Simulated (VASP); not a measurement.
# Te in VASP: further runs, part 2 of 2

VASP 6.6.1.

### 4 Single point, PBE (z stretched by +1.5 % at fixed volume)

INCAR

```
PREC = Accurate ; ENCUT = 520
EDIFF = 1E-7 ; ISMEAR = -1
SIGMA = 0.05 ; LREAL = False
LASPH = True ; NELM = 60
ALGO = Normal ; ISIF = 2
LWAVE = False ; LCHARG = False
GGA = PE ; NBANDS = 9
```

KPOINTS

```
regular mesh
0
Gamma
  14 14 14
```

POSCAR

```
Te
1.0
    0.0000000000      2.3991537880      2.4533366735
    2.3991537880      0.0000000000      2.4533366735
    2.3991537880      2.3991537880      0.0000000000
Te
1
Direct
    0.0000000000      0.0000000000      0.0000000000
```

Potentials or basis: VASP PAW PBE potentials, release 64 (Te).

On the command line:

```sh
$ cat potpaw_PBE.64/Te/POTCAR > POTCAR
$ mpirun -np 1 vasp_std > vasp.out
```

OUTCAR:

```text
PREC = Accurate
   ENCUT = 520
   EDIFF = 1E-7
   ISMEAR = -1
   LREAL = False
   LASPH = True
   NELM = 60
   ISIF = 2
   GGA = PE

 ion  position               nearest neighbor table
   1  0.000  0.000  0.000-

  LATTYP: Found a body centered tetragonal cell.
 ALAT       =     3.3929158252
 C/A-ratio  =     1.4461523951

  Lattice vectors:

 A1 = (  -2.3991537880,   0.0000000000,   2.4533366735)
 A2 = (   2.3991537880,   0.0000000000,   2.4533366735)
 A3 = (   0.0000000000,   2.3991537880,  -2.4533366735)

Analysis of symmetry for initial positions (statically):
=====================================================================
 Subroutine PRICEL returns:
 Original cell was already a primitive cell.

 Routine SETGRP: Setting up the symmetry group for a
 body centered tetragonal supercell.

 Subroutine GETGRP returns: Found 16 space group operations
 (whereof 16 operations were pure point group operations)
 out of a pool of 16 trial point group operations.

The static configuration has the point symmetry D_4h.

Analysis of symmetry for dynamics (positions and initial velocities):
=====================================================================
 Subroutine PRICEL returns:
 Original cell was already a primitive cell.

 Routine SETGRP: Setting up the symmetry group for a
 body centered tetragonal supercell.

 Subroutine GETGRP returns: Found 16 space group operations
 (whereof 16 operations were pure point group operations)
 out of a pool of 16 trial point group operations.

The dynamic configuration has the point symmetry D_4h.

 Subroutine INISYM returns: Found 16 space group operations
 (whereof 16 operations are pure point group operations),
 and found     1 'primitive' translations

----------------------------------------------------------------------------------------
[... 111 lines left out ...]
     AMIX_MAG =   1.60;   BMIX_MAG =  1.00
  volume/ion in A,a.u.               =      28.24       190.59
  Fermi-wavevector in a.u.,A,eV,Ry     =   0.976842  1.845963 12.982944  0.954219
  Thomas-Fermi vector in A             =   2.107492
   LORBIT       =      0    0 simple, 1 ext, 2 COOP (PROOUT), +10 PAW based schemes
   GGA     = PE    functional components
   LHFCALC =     F    Hartree Fock is set to
   AEXX    =    0.0000 exact exchange contribution
   IVDW    =     0    specifies the selected vdW correction
   LEPSILON=     F    determine dielectric tensor
   LRPA    =     F    only Hartree local field effects (RPA)
 non-spin polarized calculation
  energy-cutoff  :      520.00
  volume of cell :       28.24
 maximum number of plane-waves:       779
 NGX is ok and might be reduce to    28
   NGX = 13   NGY = 13   NGZ = 13

 number of electron       6.0000000 magnetization

 Free energy of the ion-electron system (eV)
  ---------------------------------------------------
  ext. energy  EPLUGINS =         0.00000000
  ---------------------------------------------------
  free energy    TOTEN  =        -2.72955310 eV

  energy without entropy =       -2.72003786  energy(sigma->0) =       -2.72479548

 E-fermi :   7.8916     XC(G=0): -10.1243

 val. band max:        7.8701823802   @ k =  -0.4286   0.0714   0.2857
 cond. band min:       7.8940228176   @ k =   0.2143   0.1429   0.0000
 fundamental gap:      0.0238404375
 Fermi energy:         7.8916111148

 k-point     1 :       0.0000    0.0000    0.0000
  band No.  band energies     occupation
      1      -5.9870      2.00000
      2      10.9349      0.00000
      3      10.9456      0.00000
      4      10.9456      0.00000
      5      17.2911      0.00000
      6      17.4783      0.00000
      7      17.4783      0.00000
      8      17.6867      0.00000
      9      18.4639      0.00000
[... 265 lines left out ...]
 k-point    24 :       0.2857    0.1429    0.0000
  band No.  band energies     occupation
      1      -4.7603      2.00000
      2       6.2836      2.00000
      3       9.1572      0.00000
      4       9.2048      0.00000
      5      14.8814      0.00000
      6      16.2644      0.00000
      7      18.8676      0.00000
      8      19.7315      0.00000
      9      22.2027      0.00000

 [... further k-points ...]

------------------------ aborting loop because EDIFF is reached ----------------------------------------

  FORCE on cell =-STRESS in cart. coord.  units (eV):
  Direction    XX          YY          ZZ          XY          YZ          ZX
  --------------------------------------------------------------------------------------
  -------------------------------------------------------------------------------------
  Total       -0.0468685     -0.0468685      0.0418832      0.0000000      0.0000000     -0.0000000
  in kB       -2.6588135     -2.6588135      2.3760052      0.0000000      0.0000000     -0.0000000
  external PRESSURE =      -0.9805406 kB  Pullay stress =       0.0000000 kB

 VOLUME and BASIS-vectors are now :
 -----------------------------------------------------------------------------
  energy-cutoff  :      520.00
  volume of cell :       28.24
      direct lattice vectors                 reciprocal lattice vectors
     0.000000000  2.399153788  2.453336673    -0.208406815  0.208406815  0.203804070
     2.399153788  0.000000000  2.453336673     0.208406815 -0.208406815  0.203804070
     2.399153788  2.399153788  0.000000000     0.208406815  0.208406815 -0.203804070

 POSITION                                       TOTAL-FORCE (eV/Angst)
 -----------------------------------------------------------------------------------
      0.00000      0.00000      0.00000         0.000000     -0.000000      0.000000
 -----------------------------------------------------------------------------------
    total drift:                                0.000000      0.000000      0.000000

  FREE ENERGIE OF THE ION-ELECTRON SYSTEM (eV)
  ---------------------------------------------------
  free  energy   TOTEN  =        -2.7295531001 eV

  energy  without entropy=       -2.7200378566  energy(sigma->0) =       -2.72479548
```

OSZICAR:

```text
N       E                     dE             d eps       ncg     rms          rms(c)
DAV:   1     0.991821955342E+01    0.99182E+01   -0.24101E+03  4392   0.517E+02
DAV:   2    -0.243168834537E+01   -0.12350E+02   -0.12022E+02  5947   0.674E+01
DAV:   3    -0.273190932807E+01   -0.30022E+00   -0.29505E+00  5659   0.102E+01
DAV:   4    -0.273319742358E+01   -0.12881E-02   -0.12879E-02  6186   0.799E-01
DAV:   5    -0.273320346288E+01   -0.60393E-05   -0.60405E-05  5717   0.430E-02    0.635E+00
DAV:   6    -0.273041024828E+01    0.27932E-02   -0.31915E-03  5055   0.282E-01    0.391E+00
DAV:   7    -0.272958383517E+01    0.82641E-03   -0.69974E-03  4749   0.418E-01    0.221E-01
DAV:   8    -0.272955577883E+01    0.28056E-04   -0.23087E-04  4964   0.895E-02    0.480E-02
DAV:   9    -0.272955470527E+01    0.10736E-05   -0.38859E-06  6251   0.149E-02    0.631E-03
DAV:  10    -0.272955319753E+01    0.15077E-05   -0.72507E-07  5045   0.392E-03    0.705E-03
DAV:  11    -0.272955306537E+01    0.13216E-06   -0.47628E-08  4528   0.126E-03    0.710E-04
DAV:  12    -0.272955310012E+01   -0.34747E-07   -0.17113E-09  2615   0.266E-04
   1 F= -.27295531E+01 E0= -.27247955E+01  d E =-.951524E-02
```

It took 91 s on 1 thread of Intel Xeon 8259CL, shared host; peak memory 0.2 GiB.

Results:

* Free energy: -2.7296 eV
* Pressure: -0.1 GPa
* Band gap on the k mesh: zero (bands 3 and 4 overlap by 5.18 eV)

Caveat: spin-orbit coupling is left out, which moves the levels of the heavy elements.

### 5 Summary

| task | cell | cutoff (eV) | gap on the mesh (eV) | pressure (GPa) |
| --- | --- | --- | --- | --- |
| single point | a = 3.418 Å, angles 60.0°, 1 atom | 520 | none | -0.1 |
| relaxation of cell and atoms | relaxed from a = 2.862 Å, angles 60.0°, 1 atom | 600 | none | 0.0 |
| single point | a = 3.431, b = 3.431, c = 3.393 Å, angles 60.4, 60.4, 59.3°, 1 atom | 520 | none | -0.1 |

Alike in all rows: level PBE; potentials or basis VASP PAW PBE potentials, release 64 (Te); no spin polarisation; k mesh 14 × 14 × 14; smearing fermi-dirac 0.05 eV.

Caveats: spin-orbit coupling is left out, which moves the levels of the heavy elements.

Total energies depend on the potentials used, so only differences within one code and one set of settings carry meaning.

The gap in the log of VASP goes by the Fermi energy; the results here count the filled bands.